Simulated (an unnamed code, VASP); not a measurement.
**NiO in VASP and in the unnamed code**

Contents of POSCAR:

```
NiO
1.0
    0.0000000000      2.1120146539      2.1120146539
    2.1120146539      0.0000000000      2.1120146539
    2.1120146539      2.1120146539      0.0000000000
Ni O
1 1
Direct
    0.0334802024      0.0000000000      0.0000000000
    0.5000000000      0.5000000000      0.5000000000
```

Contents of INCAR.step1:

```
SYSTEM = NiO
PREC = Accurate
ENCUT = 520
ISMEAR = 0
SIGMA = 0.05
LREAL = .FALSE.
LASPH = .TRUE.
NELM = 150
ISPIN = 2
MAGMOM = 1.96 0.17
LMAXMIX = 4
LDAU = .TRUE.
LDAUTYPE = 2
LDAUL = 2 -1
LDAUU = 6.2 0
LDAUJ = 0 0
NBANDS = 19
GGA = PE
ALGO = Normal
EDIFF = 1E-4
LWAVE = .TRUE.
LCHARG = .FALSE.
```

File INCAR.step2:

```
SYSTEM = NiO
PREC = Accurate
ENCUT = 520
EDIFF = 1E-7
ISMEAR = 0
SIGMA = 0.05
LREAL = .FALSE.
LASPH = .TRUE.
NELM = 150
ALGO = Normal
ISIF = 2
LWAVE = .FALSE.
LCHARG = .FALSE.
ISPIN = 2
MAGMOM = 1.96 0.17
LORBIT = 11
LMAXMIX = 4
LDAU = .TRUE.
LDAUTYPE = 2
LDAUL = 2 -1
LDAUU = 6.2 0
LDAUJ = 0 0
LDAUPRINT = 1
METAGGA = R2SCAN
LMIXTAU = .TRUE.
NBANDS = 19
ISTART = 1
```

Contents of KPOINTS:

```
Automatic mesh
0
G
  10 10 10
  0 0 0
```

Input for the unnamed code:

```yaml
crystal:
  lattice:
    - [0.0, 2.1120146539, 2.1120146539]
    - [2.1120146539, 0.0, 2.1120146539]
    - [2.1120146539, 2.1120146539, 0.0]
  atoms:
    - { symbol: Ni, position: [0.0334802024, 0.0, 0.0], spin: 1.96 }
    - { symbol: O, position: [0.5, 0.5, 0.5], spin: 0.17 }
basis:
  ecutwfc: 500
kpoints:
  mp_grid: { grid: [10, 10, 10] }
hamiltonian:
  xc: r2scan
  hubbard: { sites: [{ species: Ni, l: d, u_eff: 6.2 }] }
scf:
  occupations: { method: gaussian, width: 0.05 }
output:
  forces: true
  stress: true
  eigenvalues: true
  populations: true
magnetization:
  spin_polarized: true
```

Change from the starting cell: all Ni atoms moved -0.100 Å, as atom 1 towards its neighbour atom 1 (Ni) at 2.987 Å.

Alike in both runs: task single point; functional r2SCAN; k mesh 10 × 10 × 10; occupations gaussian, width 0.05 eV; collinear spin; Hubbard terms Ni d U = 6.2 eV.

```csv
,VASP,unnamed code
version,VASP 6.6.1,unnamed code
potentials or method,"VASP PAW PBE potentials, release 64 (Ni, O)","scalar-relativistic, plane waves, PAW"
plane-wave cutoff (eV),520,500
valence electrons in the cell,16,24
```

The unnamed code gave:

```
gap on the k mesh at the Fermi level (eV)                     : 2.71
least direct gap on the mesh (eV)                             : 3.83
pressure (GPa)                                                : 1.1
traceless stress, the component that is largest in VASP (GPa) : -1.46
rms of the force components (eV/Å)                            : 0.338
net moment per atom (μB)                                      : 1.00
size of the moment on the site where the two differ most (μB) : 1.77
```

**Question.** Estimate VASP's values.

**Answer.** gap on the k mesh at the Fermi level (eV): 3.18; least direct gap on the mesh (eV): 3.98; pressure (GPa): -7.6; traceless stress, the component that is largest in VASP (GPa): -1.21; rms of the force components (eV/Å): 0.298; net moment per atom (μB): 1.00; size of the moment on the site where the two differ most (μB): 1.88.

VASP's potentials were made for PBE, not for r2SCAN. Site moments also hang on the region over which each program counts them. The programs project onto different local orbitals, so the same U acts differently, and such runs can settle in different states. Atom by atom the forces differ by 0.040 eV/Å (rms over components). VASP's potentials hold 16 valence electrons a cell and the unnamed code's 24, so a difference there can come from the potentials and not from the codes. The unnamed code's warnings: stability check not made.

Run times:

- unnamed code: 236 s of wall time on 1 thread of an Intel Xeon at 2.5 GHz (Skylake/Cascade Lake), started by `dft run input.yaml --threads 1 --pin off --max-ram 2560MiB --backend cpu --events-out ev --progress --plain --runs-dir out`.

Each run was timed once on a shared host, so it is rough. A run may also have computed things that aren't shown. The unnamed code was a development build. These times show the scale of the cost.
